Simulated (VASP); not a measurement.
Wanted: the native input for a VASP 6.6.1 run.

```
Task                   : single point
Functional             : PBEsol
Potentials or basis    : VASP PAW PBE potentials, release 64 (Ge_d)
Cutoff                 : 520 eV
k mesh                 : 11 × 11 × 6
Occupations            : methfessel-paxton, width 0.05 eV
Spin                   : no spin polarisation
Dipole correction      : no
Further INCAR settings : ALGO = Normal; EDIFF = 1e-06; NBANDS = 21
```

The structure of Ge lies in POSCAR:

```
Ge
1.0
    1.5267178245     -2.6621144934      0.0000000000
    1.5267178245      2.6621144934      0.0000000000
    0.0000000000      0.0000000000      4.8504493713
Ge
2
Direct
    0.6665500000      0.3334500000      0.2500000000
    0.3334500000      0.6665500000      0.7500000000
```

This isn't the form of Ge at room conditions, which is diamond.

The input as run:

INCAR

```
PREC = Accurate
ENCUT = 520
EDIFF = 1E-6
ISMEAR = 1
SIGMA = 0.05
LREAL = False
LASPH = True
NELM = 80
ALGO = Normal
ISIF = 2
LWAVE = False
LCHARG = False
GGA = PS
NBANDS = 21
```

KPOINTS

```
Automatic mesh
0
Gamma
  11 11 6
```

Potentials or basis: VASP PAW PBE potentials, release 64 (Ge_d).

Command:

```sh
$ cat potpaw_PBE.64/Ge_d/POTCAR > POTCAR
$ mpirun -np 1 vasp_std > vasp.out
```

Results of the run:

| Quantity | Value |
| --- | --- |
| Pressure | -4.3 GPa |
| Largest force | 0.015 eV/Å |
| Band gap on the k mesh | zero (bands 14 and 15 overlap by 8.60 eV) |

Caveat: the stress differs along the axes, from -7 to 0 GPa; the PAW data sets were made with another functional, which shifts forces and pressure a little.

Wall time 29 s on 1 thread of Intel(R) Xeon(R) 6975P-C (Granite Rapids), on a shared host, peak memory 0.21 GiB.
